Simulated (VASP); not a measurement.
**InAs: single point with PBE+D3(BJ)**

The system is InAs, a slab with vacuum.

```
CELL_PARAMETERS angstrom
4.33535 0.00000 0.00000
-2.16768 3.75453 0.00000
0.00000 0.00000 18.83907
ATOMIC_POSITIONS crystal
In 0.33333 0.66667 0.27440
In 0.88889 0.44444 0.53766
As 0.66667 0.33333 0.23887
As 0.22222 0.11111 0.50212
```

This cell differs from its parent crystal: layers slid over each other.

```json
{"Program": "VASP 6.6.1", "Task": "single point", "Functional": "PBE", "Dispersion": "D3(BJ)", "Potentials or basis": "VASP PAW PBE potentials, release 64 (In_d, As)", "Cutoff": "400 eV", "k mesh": "6 × 6 × 1", "Occupations": "gaussian, width 0.05 eV", "Spin": "no spin polarisation", "Dipole correction": "yes", "Further INCAR settings": "ALGO = Normal; EDIFF = 1e-06; NBANDS = 26; NELMDL = -8"}
```

```yaml
Largest_force: 0.114 eV/Å
Band_gap_on_the_k_mesh: 0.11 eV
Dispersion_energy_per_atom: -0.169 eV
```

Forces in eV/Å, atoms in the order of the input:
```
In  -0.003 -0.002  0.114
In  -0.002 -0.001 -0.031
As   0.011  0.006  0.002
As  -0.005 -0.003 -0.085
```

Levels at points of the mesh, in eV from the valence-band top:
| k point | band 16 | band 17 | band 18 | band 19 | band 20 | band 21 |
| --- | --- | --- | --- | --- | --- | --- |
| (0.00, 0.00, 0.00) | -0.76 | 0.00 | 0.00 | 0.11 | 0.85 | 2.41 |
| (0.50, 0.00, 0.00) | -1.26 | -1.24 | -0.48 | 0.91 | 1.67 | 2.04 |
| (0.00, 0.50, 0.00) | -1.28 | -1.23 | -0.44 | 0.84 | 1.77 | 1.97 |

It took 2.8 min on 1 thread of Intel Xeon 8481C (shared host), peak memory 0.34 GiB.

Caveat: the cell differs from its parent crystal (layers slid over each other); semilocal functionals underestimate gaps, and a narrow one can read as zero; spin-orbit coupling is left out, which moves the levels of the heavy elements.
